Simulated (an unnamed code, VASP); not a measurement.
# Two plane-wave programs on Cu10CO

The input INCAR:

```
SYSTEM = Cu10CO
PREC     = Accurate       ! precision mode
ENCUT    = 520            ! plane-wave cutoff, eV
EDIFF    = 1E-6           ! SCF threshold, eV
ISMEAR   = 0              ! smearing method
SIGMA    = 0.1            ! smearing width, eV
LREAL    = .False.        ! projectors in reciprocal space
LASPH    = .True.         ! aspherical terms in the spheres
NELM     = 120            ! most SCF steps
ALGO     = Normal         ! electronic algorithm
ISIF     = 2              ! what is computed and relaxed
LWAVE    = .False.        ! write WAVECAR
LCHARG   = .True.         ! write CHGCAR
LDIPOL   = .True.       
IDIPOL   = 3            
DIPOL    = 0.5 0.5 0.317
GGA      = PE             ! functional
IVDW     = 12             ! dispersion correction
LELF     = .True.         ! ELF
LVHAR    = .True.       
LVACPOTAV= .True.       
NBANDS   = 72             ! bands
GGA_COMPAT= .False.      
NELMDL   = -8
```

File KPOINTS:

```
regular mesh
0
Gamma
  5 8 1
  0 0 0
```

Contents of POSCAR:

```
Cu10CO
1.0
    5.0378287988      0.0000000000      0.0000000000
    0.0000000000      3.5622829061      0.0000000000
    0.0000000000      0.0000000000     23.7695828997
Cu O C
10 1 1
Direct
    0.2500000000      0.5000000000      0.1682822966
    0.7500000000      0.5000000000      0.1682822966
    0.0000000000      0.0000000000      0.2212683841
    0.5000000000      0.0000000000      0.2212683841
    0.2500000000      0.5000000000      0.2745893242
    0.7500000000      0.5000000000      0.2745893242
    0.0000000000      0.0000000000      0.3296597603
    0.5000000000      0.0000000000      0.3296597603
    0.2500000000      0.5000000000      0.3794590312
    0.7500000000      0.5000000000      0.3794590312
    0.3333333333      0.8750000000      0.5056707537
    0.3333333333      0.8750000000      0.5540519140
```

Input for the unnamed code:

```yaml
crystal:
  lattice:
    - [5.0378287988, 0.0, 0.0]
    - [0.0, 3.5622829061, 0.0]
    - [0.0, 0.0, 23.7695828997]
  atoms:
    - { symbol: Cu, position: [0.25, 0.5, 0.1682822966] }
    - { symbol: Cu, position: [0.75, 0.5, 0.1682822966] }
    - { symbol: Cu, position: [0.0, 0.0, 0.2212683841] }
    - { symbol: Cu, position: [0.5, 0.0, 0.2212683841] }
    - { symbol: Cu, position: [0.25, 0.5, 0.2745893242] }
    - { symbol: Cu, position: [0.75, 0.5, 0.2745893242] }
    - { symbol: Cu, position: [0.0, 0.0, 0.3296597603] }
    - { symbol: Cu, position: [0.5, 0.0, 0.3296597603] }
    - { symbol: Cu, position: [0.25, 0.5, 0.3794590312] }
    - { symbol: Cu, position: [0.75, 0.5, 0.3794590312] }
    - { symbol: O, position: [0.3333333333, 0.875, 0.5056707537] }
    - { symbol: C, position: [0.3333333333, 0.875, 0.554051914] }
basis:
  ecutwfc: 420
kpoints:
  mp_grid: { grid: [5, 8, 1] }
hamiltonian:
  xc: pbe
  pseudopotentials: { kind: paw, paw: { folder: soft_1 } }
  dispersion: d3bj
scf:
  occupations: { method: gaussian, width: 0.1 }
output:
  forces: true
  eigenvalues: true
efield:
  axis: 3
  dipole_correction: true
  ramp_width: 0.04
```

Alike in both runs: task single point; functional PBE; dispersion D3(BJ); k mesh 5 × 8 × 1; occupations gaussian, width 0.1 eV; no spin polarisation.

|  | VASP | unnamed code |
| --- | --- | --- |
| version | VASP 6.6.1 | unnamed code |
| potentials or method | VASP PAW PBE potentials, release 64 (Cu, O, C) | scalar-relativistic, plane waves, PAW |
| plane-wave cutoff (eV) | 520 | 420 |
| valence electrons in the cell | 120 | 200 |

VASP gave:

* gap on the k mesh at the Fermi level (eV): none
* rms of the force components (eV/Å): 0.185
* work function, face that differs most (eV): 4.48

Problem. Estimate the unnamed code's values.

Solution. gap on the k mesh at the Fermi level (eV): none; rms of the force components (eV/Å): 0.366; work function, face that differs most (eV): 4.53.

Atom by atom the forces differ by 0.192 eV/Å (rms over components). A gap of «none» marks a metal or a gap that the smearing closes. One of these differences is far larger than is usual between the two programs; its cause wasn't traced. VASP's potentials hold 120 valence electrons a cell and the unnamed code's 200, so a difference there can come from the potentials and not from the codes.

Noted on VASP's run: the standard files for N, O and F lose accuracy on very short bonds.

Time and hardware:

- unnamed code: 36 s of wall time on 4 threads of an Arm Neoverse V2, started by `dft run input.yaml --threads 4 --pin off --max-ram 12288MiB --backend cpu --events-out ev --progress --plain --runs-dir out`.

Each time is that of a single run on a host shared with other jobs, which can slow it. A time includes anything else that the run computed. The unnamed code was a development build.
